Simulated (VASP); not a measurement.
# GaN in VASP: single point with PBE+D3(BJ)

Aim: the single point of GaN with PBE+D3(BJ).

Program: VASP 6.6.1. These are calculated values, not measurements. Logs are shortened: lines on timing, memory, paths and dates and some standing lists are left out, and cuts for length are marked.

## 1. The cell of the first run

The cell holds a slab with vacuum, 2 atoms: a = 3.206 Å, b = 3.206 Å, c = 18.200 Å, α = 90.00°, β = 90.00°, γ = 120.00°.

## 2. Single point, PBE+D3(BJ)

File INCAR:

```
SYSTEM = GaN
ALGO = Normal
DIPOL = 0.5 0.5 0.396
EDIFF = 1E-6
ENCUT = 520
GGA = PE
GGA_COMPAT = .False.
IDIPOL = 3
ISIF = 2
ISMEAR = 0
IVDW = 12
LASPH = .True.
LCHARG = .False.
LDIPOL = .True.
LREAL = .False.
LWAVE = .False.
NBANDS = 16
NELM = 120
NELMDL = -8
PREC = Accurate
SIGMA = 0.04
```

File KPOINTS:

```
k-points
0
Gamma
  12 12 1
  0 0 0
```

File POSCAR:

```
GaN
1.0
    3.2060716094      0.0000000000      0.0000000000
   -1.6030358047      2.7765394601      0.0000000000
    0.0000000000      0.0000000000     18.2000000000
Ga N
1 1
Direct
    0.3333333333      0.6666666667      0.3960518545
    0.6666666667      0.3333333333      0.3956289201
```

Potentials or basis: VASP PAW PBE potentials, release 64 (Ga_d, N).

The run is started by

```
> cat potpaw_PBE.64/Ga_d/POTCAR potpaw_PBE.64/N/POTCAR > POTCAR
> mpirun -np 1 vasp_std > vasp.out
```

OUTCAR:

```text
SYSTEM = GaN
   EDIFF = 1E-6
   ENCUT = 520
   GGA = PE
   ISIF = 2
   ISMEAR = 0
   IVDW = 12
   LASPH = .True.
   LREAL = .False.
   NELM = 120
   NELMDL = -8
   PREC = Accurate
 IVDW          = 12

 ion  position               nearest neighbor table
   1  0.333  0.667  0.396-   2 1.85   2 1.85   2 1.85
   2  0.667  0.333  0.396-   1 1.85   1 1.85   1 1.85

  LATTYP: Found a hexagonal cell.
 ALAT       =     3.2060716094
 C/A-ratio  =     5.6767290994

  Lattice vectors:

 A1 = (   3.2060716094,   0.0000000000,   0.0000000000)
 A2 = (  -1.6030358047,   2.7765394601,   0.0000000000)
 A3 = (   0.0000000000,   0.0000000000,  18.2000000000)

Analysis of symmetry for initial positions (statically):
=====================================================================
 Subroutine PRICEL returns:
 Original cell was already a primitive cell.

 Routine SETGRP: Setting up the symmetry group for a
 hexagonal supercell.

 Subroutine GETGRP returns: Found  6 space group operations
 (whereof  6 operations were pure point group operations)
 out of a pool of 24 trial point group operations.

The static configuration has the point symmetry C_3v.

Analysis of symmetry for dynamics (positions and initial velocities):
=====================================================================
 Subroutine PRICEL returns:
 Original cell was already a primitive cell.

 Routine SETGRP: Setting up the symmetry group for a
 hexagonal supercell.

 Subroutine GETGRP returns: Found  6 space group operations
 (whereof  6 operations were pure point group operations)
 out of a pool of 24 trial point group operations.

The dynamic configuration has the point symmetry C_3v.

 Subroutine INISYM returns: Found  6 space group operations
 (whereof  6 operations are pure point group operations),
 and found     1 'primitive' translations

----------------------------------------------------------------------------------------

                                     Primitive cell

  volume of cell :     162.0125

  direct lattice vectors                    reciprocal lattice vectors
     3.206071609  0.000000000  0.000000000     0.311908192  0.180080279  0.000000000
    -1.603035805  2.776539460  0.000000000     0.000000000  0.360160558  0.000000000
     0.000000000  0.000000000 18.200000000     0.000000000  0.000000000  0.054945055

  length of vectors
     3.206071609  3.206071609 18.200000000     0.360160558  0.360160558  0.054945055

  position of ions in fractional coordinates (direct lattice)
     0.333333333  0.666666667  0.396051855
     0.666666667  0.333333333  0.395628920

  ion indices of the primitive-cell ions
   primitive index   ion index
                 1           1
                 2           2

----------------------------------------------------------------------------------------

 KPOINTS: k-points

Automatic generation of k-mesh.
 Grid dimensions read from file:
 generate k-points for:   12   12    1

 Generating k-lattice:

  Cartesian coordinates                     Fractional coordinates (reciprocal lattice)
     0.025992349  0.015006690  0.000000000     0.083333333 -0.000000000  0.000000000
     0.000000000  0.030013380  0.000000000     0.000000000  0.083333333  0.000000000
     0.000000000  0.000000000  0.054945055     0.000000000  0.000000000  1.000000000

  Length of vectors
     0.030013380  0.030013380  0.054945055

  Shift w.r.t. Gamma in fractional coordinates (k-lattice)
     0.000000000  0.000000000  0.000000000

 Subroutine IBZKPT returns following result:
 ===========================================

 Found     19 irreducible k-points:

 Following reciprocal coordinates:
            Coordinates               Weight
  0.000000  0.000000  0.000000      1.000000
  0.083333  0.000000  0.000000      6.000000
  0.166667  0.000000  0.000000      6.000000
  0.250000 -0.000000  0.000000      6.000000
  0.333333 -0.000000  0.000000      6.000000
  0.416667  0.000000  0.000000      6.000000
[... 11 lines left out ...]
  0.333333  0.250000  0.000000     12.000000
  0.333333  0.333333  0.000000      2.000000
   k-points           NKPTS =     19   k-points in BZ     NKDIM =     19   number of bands    NBANDS=     16
   number of dos      NEDOS =    301   number of ions     NIONS =      2
   total plane-waves  NPLWV =  80640
   dimension x,y,z NGX =    24 NGY =   24 NGZ =  140
   dimension x,y,z NGXF=    48 NGYF=   48 NGZF=  280
   ions per type =               1   1
   NGX,Y,Z   is equivalent  to a cutoff of  12.44, 12.44, 12.79 a.u.
   NGXF,Y,Z  is equivalent  to a cutoff of  24.89, 24.89, 25.58 a.u.
 SYSTEM =  GaN
   PREC   = accura    normal or accurate (medium, high low for compatibility)
   ISTART =      0    job   : 0-new  1-cont  2-samecut
   ICHARG =      2    charge: 1-file 2-atom 10-const
   ISPIN  =      1    spin polarized calculation?
   LNONCOLLINEAR =      F non collinear calculations
   LSORBIT =      F    spin-orbit coupling
   LASPH  =      T    aspherical Exc in radial PAW
   ENCUT  =  520.0 eV  38.22 Ry    6.18 a.u.   5.96  5.96 33.84*2*pi/ulx,y,z
   NELM   =    120;   NELMIN=  2; NELMDL= -8     # of ELM steps
   EDIFF  = 0.1E-05   stopping-criterion for ELM
   LREAL  =      F    real-space projection
   EDIFFG = 0.1E-04   stopping-criterion for IOM
   NSW    =      0    number of steps for IOM
   IBRION =     -1    ionic relax: 0-MD 1-quasi-New 2-CG
   NFREE  =      0    steps in history (QN), initial steepest desc. (CG)
   ISIF   =      2    stress and relaxation
   ISYM   =      2    0-nonsym 1-usesym 2-fastsym
   POTIM  = 0.5000    time-step for ionic-motion
   TEBEG  =    0.0;   TEEND  =   0.0 temperature during run
   PSTRESS=    0.0 pullay stress
   NELECT =      18.0000    total number of electrons
   NUPDOWN=      -1.0000    fix difference up-down
   EMIN   =  10.00;   EMAX   =-10.00  energy-range for DOS
   EFERMI =   0.00;   METHOD = LEGACY
   ISMEAR =     0;   SIGMA  =   0.04  broadening in eV -4-tet -1-fermi 0-gaus
   EFERMI_NEDOS =   21; number of points for ismear=-14 and -15
   IALGO  =     38    algorithm
   IMIX   =      4    mixing-type and parameters
     AMIX     =   0.40;   BMIX     =  1.00
     AMIX_MAG =   1.60;   BMIX_MAG =  1.00
  volume/ion in A,a.u.               =      81.01       546.66
  Fermi-wavevector in a.u.,A,eV,Ry     =   0.787015  1.487242  8.427342  0.619392
  Thomas-Fermi vector in A             =   1.891670
   LORBIT       =      0    0 simple, 1 ext, 2 COOP (PROOUT), +10 PAW based schemes
   GGA     = PE    functional components
   LHFCALC =     F    Hartree Fock is set to
   AEXX    =    0.0000 exact exchange contribution
   IVDW    =    12    specifies the selected vdW correction
   LEPSILON=     F    determine dielectric tensor
   LRPA    =     F    only Hartree local field effects (RPA)
 non-spin polarized calculation
 Gauss-broadening in eV      SIGMA  =   0.04
  energy-cutoff  :      520.00
  volume of cell :      162.01
 maximum number of plane-waves:      4416
 NGX is ok and might be reduce to    24
   NGX = 11   NGY = 11   NGZ = 67

 number of electron      17.9999984 magnetization

 dipolmoment           0.000000      0.000000     -0.002254 electrons x Angstroem

 Free energy of the ion-electron system (eV)
  ---------------------------------------------------
  ext. energy  EPLUGINS =         0.00000000
  ---------------------------------------------------
  free energy    TOTEN  =       -11.45444348 eV

  energy without entropy =      -11.45444348  energy(sigma->0) =      -11.45444348

 E-fermi :  -3.6685     XC(G=0):  -2.4068

 val. band max:       -3.8509681824   @ k =   0.3333   0.3333   0.0000
 cond. band min:      -1.6617158324   @ k =   0.0000   0.0000   0.0000
 fundamental gap:      2.1892523500
 Fermi energy:        -3.6685044422

 k-point     1 :       0.0000    0.0000    0.0000
  band No.  band energies     occupation
      1     -19.1354      2.00000
      2     -17.2071      2.00000
      3     -17.2071      2.00000
      4     -16.9632      2.00000
      5     -16.9632      2.00000
      6     -16.2950      2.00000
[... 8 lines left out ...]
     15       3.9246      0.00000
     16       4.3408      0.00000

 k-point     2 :       0.0833    0.0000    0.0000
  band No.  band energies     occupation
      1     -19.0822      2.00000
      2     -17.2109      2.00000
      3     -17.1874      2.00000
      4     -16.9718      2.00000
      5     -16.9645      2.00000
      6     -16.2575      2.00000
[... 8 lines left out ...]
     15       4.0782      0.00000
     16       4.3845      0.00000

 k-point     3 :       0.1667    0.0000    0.0000
  band No.  band energies     occupation
      1     -18.9411      2.00000
      2     -17.2148      2.00000
      3     -17.1327      2.00000
      4     -16.9950      2.00000
      5     -16.9679      2.00000
      6     -16.1397      2.00000
[... 8 lines left out ...]
     15       4.4951      0.00000
     16       4.5230      0.00000

 k-point     4 :       0.2500   -0.0000    0.0000
  band No.  band energies     occupation
      1     -18.7635      2.00000
      2     -17.2038      2.00000
      3     -17.0560      2.00000
      4     -17.0259      2.00000
      5     -16.9725      2.00000
      6     -15.9262      2.00000
[... 8 lines left out ...]
     15       4.8190      0.00000
     16       4.8355      0.00000

 k-point     5 :       0.3333   -0.0000    0.0000
  band No.  band energies     occupation
      1     -18.6119      2.00000
      2     -17.1744      2.00000
      3     -17.0560      2.00000
      4     -16.9790      2.00000
      5     -16.9750      2.00000
      6     -15.6135      2.00000
[... 8 lines left out ...]
     15       5.1521      0.00000
     16       5.4010      0.00000

 k-point     6 :       0.4167    0.0000    0.0000
  band No.  band energies     occupation
      1     -18.5221      2.00000
      2     -17.1429      2.00000
      3     -17.0775      2.00000
      4     -16.9807      2.00000
      5     -16.9170      2.00000
      6     -15.2769      2.00000
[... 8 lines left out ...]
     15       5.7868      0.00000
     16       6.1217      0.00000

 k-point     7 :       0.5000   -0.0000    0.0000
  band No.  band energies     occupation
      1     -18.4940      2.00000
      2     -17.1298      2.00000
      3     -17.0853      2.00000
      4     -16.9819      2.00000
      5     -16.8948      2.00000
      6     -15.1174      2.00000
[... 8 lines left out ...]
     15       6.3594      0.00000
     16       6.4400      0.00000

 k-point     8 :       0.0833    0.0833    0.0000
  band No.  band energies     occupation
      1     -18.9850      2.00000
      2     -17.2164      2.00000
      3     -17.1487      2.00000
      4     -16.9873      2.00000
      5     -16.9671      2.00000
      6     -16.1796      2.00000
[... 8 lines left out ...]
     15       4.3770      0.00000
     16       4.4752      0.00000

 k-point     9 :       0.1667    0.0833    0.0000
  band No.  band energies     occupation
      1     -18.8253      2.00000
      2     -17.2164      2.00000
      3     -17.0807      2.00000
      4     -17.0134      2.00000
      5     -16.9721      2.00000
      6     -16.0116      2.00000
[... 8 lines left out ...]
     15       4.6963      0.00000
     16       4.8608      0.00000
[... 77 lines left out ...]
 k-point    14 :       0.2500    0.1667    0.0000
  band No.  band energies     occupation
      1     -18.5524      2.00000
      2     -17.1971      2.00000
      3     -17.0573      2.00000
      4     -16.9885      2.00000
      5     -16.9489      2.00000
      6     -15.4456      2.00000
[... 8 lines left out ...]
     15       5.2012      0.00000
     16       5.7124      0.00000

 k-point    15 :       0.3333    0.1667    0.0000
  band No.  band energies     occupation
      1     -18.4738      2.00000
      2     -17.1743      2.00000
      3     -17.0721      2.00000
      4     -16.9951      2.00000
      5     -16.9113      2.00000
      6     -15.1064      2.00000
[... 8 lines left out ...]
     15       6.0569      0.00000
     16       6.2119      0.00000

 k-point    16 :       0.4167    0.1667    0.0000
  band No.  band energies     occupation
      1     -18.4483      2.00000
      2     -17.1635      2.00000
      3     -17.0774      2.00000
      4     -16.9976      2.00000
      5     -16.8992      2.00000
      6     -14.9519      2.00000
[... 8 lines left out ...]
     15       6.7237      0.00000
     16       6.7499      0.00000

 k-point    17 :       0.2500    0.2500    0.0000
  band No.  band energies     occupation
      1     -18.4668      2.00000
      2     -17.1904      2.00000
      3     -17.0666      2.00000
      4     -17.0007      2.00000
      5     -16.9156      2.00000
      6     -15.1029      2.00000
[... 8 lines left out ...]
     15       5.9644      0.00000
     16       6.1145      0.00000

 k-point    18 :       0.3333    0.2500    0.0000
  band No.  band energies     occupation
      1     -18.4214      2.00000
      2     -17.1822      2.00000
      3     -17.0704      2.00000
      4     -17.0092      2.00000
      5     -16.9030      2.00000
      6     -14.8535      2.00000
[... 8 lines left out ...]
     15       6.6345      0.00000
     16       6.8393      0.00000

 k-point    19 :       0.3333    0.3333    0.0000
  band No.  band energies     occupation
      1     -18.4020      2.00000
      2     -17.1852      2.00000
      3     -17.0679      2.00000
      4     -17.0161      2.00000
      5     -16.9023      2.00000
      6     -14.7509      2.00000
[... 8 lines left out ...]
     15       7.2993      0.00000
     16       7.6490      0.00000

------------------------ aborting loop because EDIFF is reached ----------------------------------------

 vacuum level on the upper side and lower side of the slab       (xc-potential included)        -0.156        -0.118

 Edisp (eV)   -0.17735

 E8    (eV) :    -0.0752

  FORCE on cell =-STRESS in cart. coord.  units (eV):
  Direction    XX          YY          ZZ          XY          YZ          ZX
  --------------------------------------------------------------------------------------
  -------------------------------------------------------------------------------------
  Total      -0.04116    -0.04116    -0.01585     0.00000     0.00000     0.00000
  in kB      -0.40701    -0.40701    -0.15679     0.00000     0.00000     0.00000
  external pressure =       -0.32 kB  Pullay stress =        0.00 kB

 VOLUME and BASIS-vectors are now :
 -----------------------------------------------------------------------------
  energy-cutoff  :      520.00
  volume of cell :      162.01
      direct lattice vectors                 reciprocal lattice vectors
     3.206071609  0.000000000  0.000000000     0.311908192  0.180080279  0.000000000
    -1.603035805  2.776539460  0.000000000     0.000000000  0.360160558  0.000000000
     0.000000000  0.000000000 18.200000000     0.000000000  0.000000000  0.054945055

 POSITION                                       TOTAL-FORCE (eV/Angst)
 -----------------------------------------------------------------------------------
     -0.00000      1.85103      7.20814        -0.000000      0.000000     -0.027455
      1.60304      0.92551      7.20045         0.000000     -0.000000      0.027455
 -----------------------------------------------------------------------------------
    total drift:                                0.000006     -0.000004     -0.001331

  FREE ENERGIE OF THE ION-ELECTRON SYSTEM (eV)
  ---------------------------------------------------
  free  energy   TOTEN  =       -11.6317916898 eV

  energy  without entropy=      -11.6317916898  energy(sigma->0) =      -11.63179169

 vacuum level on the upper side and lower side of the slab         1.338         1.376
```

Run time: 64 s. Hardware: 1 thread of Intel Xeon (Emerald Rapids), shared host; peak memory 0.28 GiB.

What came out:

- Free energy: -11.6318 eV
- Largest force: 0.027 eV/Å
- Band gap on the k mesh: 2.19 eV (least direct gap 2.49 eV)
- Dispersion energy per atom: -0.089 eV

Forces on the atoms (eV/Å):
```
Ga   0.000  0.000 -0.027
N    0.000  0.000  0.027
```
